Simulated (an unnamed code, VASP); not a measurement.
## Sr: VASP beside the unnamed code

The input POSCAR:

```
Sr
1.0
    0.0000000000      3.0498862965      3.0498862965
    3.0498862965      0.0000000000      3.0498862965
    3.0498862965      3.0498862965      0.0000000000
Sr
1
Direct
    0.0000000000      0.0000000000      0.0000000000
```

The input INCAR.step1:

```
SYSTEM = Sr
  ALGO = Normal
  EDIFF = 1E-4
  ENCUT = 600
  GGA = PE
  ISMEAR = -1
  LASPH = .TRUE.
  LCHARG = .FALSE.
  LREAL = .FALSE.
  LWAVE = .TRUE.
  NELM = 80
  PREC = Accurate
  SIGMA = 0.15
```

Contents of INCAR.step2:

```
SYSTEM = Sr
  ALGO = Normal
  EDIFF = 1E-7
  EDIFFG = -0.001
  ENCUT = 600
  IBRION = 2
  ISIF = 3
  ISMEAR = -1
  ISTART = 1
  LASPH = .TRUE.
  LCHARG = .FALSE.
  LMIXTAU = .TRUE.
  LREAL = .FALSE.
  LWAVE = .FALSE.
  METAGGA = R2SCAN
  NELM = 80
  NSW = 80
  PREC = Accurate
  SIGMA = 0.15
```

The input KPOINTS:

```
k-points
0
G
  12 12 12
  0 0 0
```

Input for the unnamed code:

```yaml
crystal:
  lattice:
    - [0.0, 3.0498862965, 3.0498862965]
    - [3.0498862965, 0.0, 3.0498862965]
    - [3.0498862965, 3.0498862965, 0.0]
  atoms:
    - { symbol: Sr, position: [0.0, 0.0, 0.0] }
basis:
  ecutwfc: 500
kpoints:
  mp_grid: { grid: [12, 12, 12] }
hamiltonian:
  xc: r2scan
  pseudopotentials: { kind: paw, paw: { folder: soft_1 } }
scf:
  occupations: { method: fermi_dirac, width: 0.15 }
output:
  forces: true
  stress: true
  eigenvalues: true
relax:
  adjacent_minimum: "off"
  f_tol: 0.001
  max_steps: 60
  cell: { stress_tol: 0.01 }
```

Alike in both runs: task relaxation of cell and atoms; functional r2SCAN; k mesh 12 × 12 × 12; occupations fermi-dirac, width 0.15 eV; no spin polarisation.

|  | VASP | unnamed code |
| --- | --- | --- |
| version | VASP 6.6.1 | unnamed code |
| potentials or method | VASP PAW PBE potentials, release 64 (Sr_sv) | scalar-relativistic, plane waves, PAW |
| plane-wave cutoff (eV) | 600 | 500 |
| valence electrons in the cell | 10 | 10 |

|  | VASP | unnamed code | unnamed code less VASP |
| --- | --- | --- | --- |
| gap on the k mesh at the Fermi level, each at its own relaxed structure (eV) | none | none | - |
| relaxed volume (Å³/atom) | 57.07 | 56.99 | -0.073 |
| relaxed length of the cell vector where the two differ most in proportion (Å) | 4.321 | 4.320 | -0.0019 |

VASP's potentials were made for PBE, not for r2SCAN. A gap of «none» marks a metal or a gap that the smearing closes.

Run times:

|  | VASP | unnamed code |
| --- | --- | --- |
| wall time | not given | 6.8 s |
| run on | 1 core | 4 threads |
| processor | Intel Xeon 6975P-C (Granite Rapids) | Arm Neoverse V2 |
| launch command | `mpirun -np 1 vasp_std > vasp.out` | `dft run input.yaml --threads 4 --pin off --max-ram 10240MiB --backend cpu --events-out ev --progress --plain --runs-dir out` |

Each run was timed once on a shared host, so it is rough. The unnamed code's time covers its whole relaxation, of 4 steps. The unnamed code was a development build. These times show the scale of the cost.
